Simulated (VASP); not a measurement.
# Pd (Fm-3m) in VASP: elastic constants with LDA

Aim: the elastic constants of Pd with LDA.

All numbers are computed with VASP 6.6.1; they aren't measurements. Logs are shortened: lines on timing, memory, paths and dates and some standing lists are left out, and cuts for length are marked.

## Step 1: The cell of the first run

The structure is cubic, space group Fm-3m (No. 225). Conventional cell: a = 3.820 Å, b = 3.820 Å, c = 3.820 Å, α = 90.00°, β = 90.00°, γ = 90.00°. Within 3.6 Å of Pd (site symmetry m-3m) lie 12 Pd at 2.70 Å.

## Step 2: Elastic constants, LDA

File INCAR:

```
SYSTEM = Pd
PREC = Accurate
ENCUT = 600
EDIFF = 1E-8
ISMEAR = -1
SIGMA = 0.1
LREAL = .FALSE.
LASPH = .TRUE.
NELM = 60
ALGO = Normal
ISIF = 3
LWAVE = .FALSE.
LCHARG = .FALSE.
GGA = CA
IBRION = 6
NFREE = 2
POTIM = 0.015
NSW = 1
```

File KPOINTS:

```
regular mesh
0
G
  24 24 24
  0 0 0
```

File POSCAR:

```
Pd
1.0
    0.0000000000      1.9099441487      1.9099441487
    1.9099441487      0.0000000000      1.9099441487
    1.9099441487      1.9099441487      0.0000000000
Pd
1
Direct
    0.0000000000      0.0000000000      0.0000000000
```

Potentials or basis: VASP PAW LDA potentials, release 64 (Pd).

On the command line:

```console
> cat potpaw_LDA.64/Pd/POTCAR > POTCAR
> mpirun -np 1 vasp_std > vasp.out
```

OUTCAR:

```text
SYSTEM = Pd
   PREC = Accurate
   ENCUT = 600
   EDIFF = 1E-8
   ISMEAR = -1
   LREAL = .FALSE.
   LASPH = .TRUE.
   NELM = 60
   ISIF = 3
   GGA = CA
   IBRION = 6
   NFREE = 2
   POTIM = 0.015
   NSW = 1

 ion  position               nearest neighbor table
   1  0.000  0.000  0.000-

  LATTYP: Found a face centered cubic cell.
 ALAT       =     3.8198882974

  Lattice vectors:

 A1 = (   0.0000000000,   1.9099441487,   1.9099441487)
 A2 = (   1.9099441487,   0.0000000000,   1.9099441487)
 A3 = (   1.9099441487,   1.9099441487,   0.0000000000)

Analysis of symmetry for initial positions (statically):
=====================================================================
 Subroutine PRICEL returns:
 Original cell was already a primitive cell.

 Routine SETGRP: Setting up the symmetry group for a
 face centered cubic supercell.

 Subroutine GETGRP returns: Found 48 space group operations
 (whereof 48 operations were pure point group operations)
 out of a pool of 48 trial point group operations.

The static configuration has the point symmetry O_h .

Analysis of symmetry for dynamics (positions and initial velocities):
=====================================================================
 Subroutine PRICEL returns:
 Original cell was already a primitive cell.

 Routine SETGRP: Setting up the symmetry group for a
 face centered cubic supercell.

 Subroutine GETGRP returns: Found 48 space group operations
 (whereof 48 operations were pure point group operations)
 out of a pool of 48 trial point group operations.

The dynamic configuration has the point symmetry O_h .

 Subroutine INISYM returns: Found 48 space group operations
 (whereof 48 operations are pure point group operations),
 and found     1 'primitive' translations

----------------------------------------------------------------------------------------

[... 335 lines left out ...]
      1       2.9107      2.00000
      2       7.4586      2.00000
      3       7.4586      2.00000
      4       7.4586      2.00000
      5       9.2610      2.00000
      6       9.2610      2.00000
      7      27.7355      0.00000
      8      32.7826      0.00000
      9      32.7826      0.00000
[... 265 lines left out ...]
 k-point    24 :       0.4583    0.0417    0.0000
  band No.  band energies     occupation
      1       4.8515      2.00000
      2       7.3946      2.00000
      3       7.4858      2.00000
      4       9.9383      1.99811
      5      10.5599      1.35774
      6      11.4525      0.00056
      7      18.9842      0.00000
      8      27.3050      0.00000
      9      31.9464      0.00000

 [... further k-points ...]

------------------------ aborting loop because EDIFF is reached ----------------------------------------

  FORCE on cell =-STRESS in cart. coord.  units (eV):
  Direction    XX          YY          ZZ          XY          YZ          ZX
  --------------------------------------------------------------------------------------
  -------------------------------------------------------------------------------------
  Total        0.3696245      0.3696245      0.3696245      0.0000000      0.0000000      0.0000000
  in kB       42.4990650     42.4990650     42.4990650      0.0000000      0.0000000      0.0000000
  external PRESSURE =      42.4990650 kB  Pullay stress =       0.0000000 kB
[... 16 lines left out ...]
  FREE ENERGIE OF THE ION-ELECTRON SYSTEM (eV)
  ---------------------------------------------------
  free  energy   TOTEN  =        -6.5249395112 eV

  energy  without entropy=       -6.4656518798  energy(sigma->0) =       -6.49529570

 INTERNAL STRAIN TENSORS FROM STRAINED CELLS
 ============================================

 INTERNAL STRAIN TENSOR FOR ION    1 for displacements in x,y,z  (eV/Angst):
          X           Y           Z          XY          YZ          ZX
  --------------------------------------------------------------------------------
  x     0.00000    -0.00000     0.00000     0.00000     0.00000     0.00000
  y    -0.00000    -0.00000     0.00000     0.00000     0.00000     0.00000
  z    -0.00000     0.00000    -0.00000    -0.00000    -0.00000    -0.00000

 INTERNAL STRAIN TENSORS FROM DISPLACED ATOMS
 ============================================

 INTERNAL STRAIN TENSOR FOR ION    1 for displacements in x,y,z  (eV/Angst):
          X           Y           Z          XY          YZ          ZX
  --------------------------------------------------------------------------------
  x     0.00000     0.00000     0.00000     0.00000     0.00000     0.00000
  y     0.00000     0.00000     0.00000     0.00000     0.00000     0.00000
  z     0.00000     0.00000     0.00000     0.00000     0.00000     0.00000

 Eigenvectors and eigenvalues of the dynamical matrix
 ----------------------------------------------------

   1 f  =    0.000000 THz     0.000000 2PiTHz    0.000000 cm-1     0.000000 meV
             X         Y         Z           dx          dy          dz
      0.000000  0.000000  0.000000    -0.416484   -0.909143    0.000000

   2 f  =    0.000000 THz     0.000000 2PiTHz    0.000000 cm-1     0.000000 meV
             X         Y         Z           dx          dy          dz
      0.000000  0.000000  0.000000    -0.909143    0.416484    0.000000

   3 f  =    0.000000 THz     0.000000 2PiTHz    0.000000 cm-1     0.000000 meV
             X         Y         Z           dx          dy          dz
      0.000000  0.000000  0.000000     0.000000    0.000000    1.000000

--------------------------------------------------------------------------------------------------------

 ELASTIC MODULI CONTR FROM IONIC RELAXATION (kBar)
 Direction    XX          YY          ZZ          XY          YZ          ZX
 --------------------------------------------------------------------------------
 XX           0.0000      0.0000      0.0000      0.0000      0.0000      0.0000
 YY           0.0000      0.0000      0.0000      0.0000      0.0000      0.0000
 ZZ           0.0000      0.0000      0.0000      0.0000      0.0000      0.0000
 XY           0.0000      0.0000      0.0000      0.0000      0.0000      0.0000
 YZ           0.0000      0.0000      0.0000      0.0000      0.0000      0.0000
 ZX           0.0000      0.0000      0.0000      0.0000      0.0000      0.0000
 --------------------------------------------------------------------------------

 TOTAL ELASTIC MODULI (kBar)
 Direction    XX          YY          ZZ          XY          YZ          ZX
 --------------------------------------------------------------------------------
 XX        2940.9731   2191.8373   2191.8373     -0.0000      0.0000      0.0000
 YY        2191.8373   2940.9731   2191.8373     -0.0000      0.0000     -0.0000
 ZZ        2191.8373   2191.8373   2940.9731     -0.0000     -0.0000     -0.0000
 XY          -0.0000     -0.0000     -0.0000   1002.2116      0.0000      0.0000
 YZ           0.0000      0.0000     -0.0000      0.0000   1002.2116      0.0000
 ZX           0.0000     -0.0000     -0.0000      0.0000      0.0000   1002.2116
 --------------------------------------------------------------------------------
```

It took 22 min on 1 thread of Intel Xeon Platinum 8488C (Sapphire Rapids), shared host; peak memory 1.1 GiB.

Results:

```
Elastic constants C11, C12, C44 : 298, 223, 100 GPa
Voigt bulk modulus              : 248 GPa
```

Elastic tensor in Voigt notation (GPa, in the Cartesian axes of the cell as first typed):
```
298 223 223   0   0   0
223 298 223   0   0   0
223 223 298   0   0   0
  0   0   0 100   0   0
  0   0   0   0 100   0
  0   0   0   0   0 100
```

Clamped-ion elastic tensor (GPa):
```
298 223 223   0   0   0
223 298 223   0   0   0
223 223 298   0   0   0
  0   0   0 100   0   0
  0   0   0   0 100   0
  0   0   0   0   0 100
```

Note on the elastic constants: the cell is under a pressure of 4.2 GPa, the mean of the first three numbers on the first "in kB" line of OUTCAR. By convention, VASP's IBRION = 6 tables give the curvature of the energy in logarithmic strain, while the moduli and stability follow from the slopes of stress against strain. In a stressed cell the two differ by the pressure in the nine constants of the upper-left block (C11, C12, …, C33). So 4.2 GPa was added to those nine, and the others, such as C44, are unchanged. That makes C11 298 GPa in place of 294, and the Voigt bulk modulus 248 GPa in place of 244. The table in the OUTCAR excerpt is as VASP printed it.

Caveat: the cell is under stress, which shifts elastic constants.
